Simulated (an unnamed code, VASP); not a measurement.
# One calculation of Gd, two programs

The input INCAR:

```
SYSTEM = Gd
PREC = Accurate ; ENCUT = 520
EDIFF = 1E-7 ; ISMEAR = 0
SIGMA = 0.012 ; LREAL = .False.
LASPH = .True. ; NELM = 150
ALGO = Normal ; ISIF = 2
LWAVE = .False. ; LCHARG = .False.
ISPIN = 2 ; MAGMOM = 7 7
LORBIT = 11 ; LMAXMIX = 6
GGA = PE ; NBANDS = 29
```

The input KPOINTS:

```
Automatic mesh
0
Gamma
  8 8 5
  0 0 0
```

The input POSCAR:

```
Gd
1.0
    3.6360000000      0.0000000000      0.0000000000
   -1.8180000000      3.1488683682      0.0000000000
    0.0000000000      0.0000000000      5.7826000000
Gd
2
Direct
    0.6666666667      0.3333333333      0.7500000000
    0.3333333333      0.6666666667      0.2500000000
```

File input.yaml:

```yaml
crystal:
  lattice:
    - [3.636, 0.0, 0.0]
    - [-1.818, 3.1488683682, 0.0]
    - [0.0, 0.0, 5.7826]
  atoms:
    - { symbol: Gd, position: [0.6666666667, 0.3333333333, 0.75], spin: 7.0 }
    - { symbol: Gd, position: [0.3333333333, 0.6666666667, 0.25], spin: 7.0 }
kpoints:
  mp_grid: { grid: [8, 8, 5] }
scf:
  occupations: { method: gaussian, width: 0.012 }
hamiltonian:
  xc: pbe
  pseudopotentials: { kind: all_electron, lapw: { basis_error: 0.001 } }
magnetization:
  spin_polarized: true
output:
  forces: true
  stress: true
  eigenvalues: true
```

Alike in both runs: task single point; functional PBE; k mesh 8 × 8 × 5; occupations gaussian, width 0.012 eV; collinear spin.

```csv
,VASP,unnamed code
version,VASP 6.6.1,unnamed code
potentials or method,"VASP PAW PBE potentials, release 64 (Gd), cutoff 520 eV","all-electron LAPW, scalar-relativistic"
```

VASP gave:

```
gap on the k mesh at the Fermi level (eV)                     : none
pressure (GPa)                                                : 0.5
traceless stress, the component that is largest in VASP (GPa) : 0.24
net moment per atom (μB)                                      : 7.59
size of the moment on the site where the two differ most (μB) : 6.98
```

Question: Estimate the unnamed code's values.

Answer: gap on the k mesh at the Fermi level (eV): none; pressure (GPa): 0.6; traceless stress, the component that is largest in VASP (GPa): 0.24; net moment per atom (μB): 7.59; size of the moment on the site where the two differ most (μB): 7.45.

Site moments also hang on the region over which each program counts them. A gap of «none» marks a metal or a gap that the smearing closes. The unnamed code ran all-electron here, and VASP with PAW potentials.

Spin-orbit coupling is off throughout. Noted on the unnamed code's run: the open f shell may have settled in a state that isn't the lowest.

Time and hardware:

- unnamed code: 53 s of wall time on 2 threads of an AMD EPYC 7571, started by `dft run input.yaml --threads 2 --pin off --max-ram 6144MiB --backend cpu --events-out ev --progress --plain --runs-dir out`.

Each run was timed once on a shared host, so it is rough. A run may also have computed things that aren't shown. The unnamed code was a development build.
